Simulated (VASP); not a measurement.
# Ir: single point with PBEsol

Crystal: Ir.

```
Ir
1.0
     0.00000    1.97729    1.97729
     1.97729    0.00000    1.97729
     1.97729    1.97729    0.00000
Ir
1
Direct
  0.00000 0.00000 0.00000
```

This cell differs from its parent crystal: strain +0.030 along x and y, +0.030 along z.

* Program: VASP 6.6.1
* Task: single point
* Functional: PBEsol
* Potentials or basis: VASP PAW PBE potentials, release 64 (Ir)
* Cutoff: 520 eV
* k mesh: 22 × 22 × 22
* Occupations: gaussian, width 0.15 eV
* Spin: no spin polarisation

- Pressure: -28.5 GPa
- Band gap on the k mesh: zero (an odd number of electrons rules out a gap without spin polarisation)

Levels at points of the mesh, in eV from the Fermi level:
```csv
k point,band 1,band 2,band 3,band 4,band 5,band 6,band 7,band 8
"(0.00, 0.00, 0.00)",-10.22,-3.38,-3.38,-3.38,-1.02,-1.02,14.49,19.54
"(0.50, 0.00, 0.00)",-7.21,-3.45,-3.45,-0.55,0.78,0.78,6.39,14.00
"(0.50, 0.50, 0.00)",-6.94,-6.42,0.76,1.27,1.27,1.71,9.33,11.28
```

It took 16 s on 1 thread of Intel(R) Xeon(R) 6975P-C (Granite Rapids), on a shared host, peak memory 0.19 GiB.

Caveat: the cell differs from its parent crystal (strain +0.030 along x and y, +0.030 along z); the cell stands under tension; the PAW data sets were made with another functional, which shifts forces and pressure a little; spin-orbit coupling is left out, which moves the levels of the heavy elements.
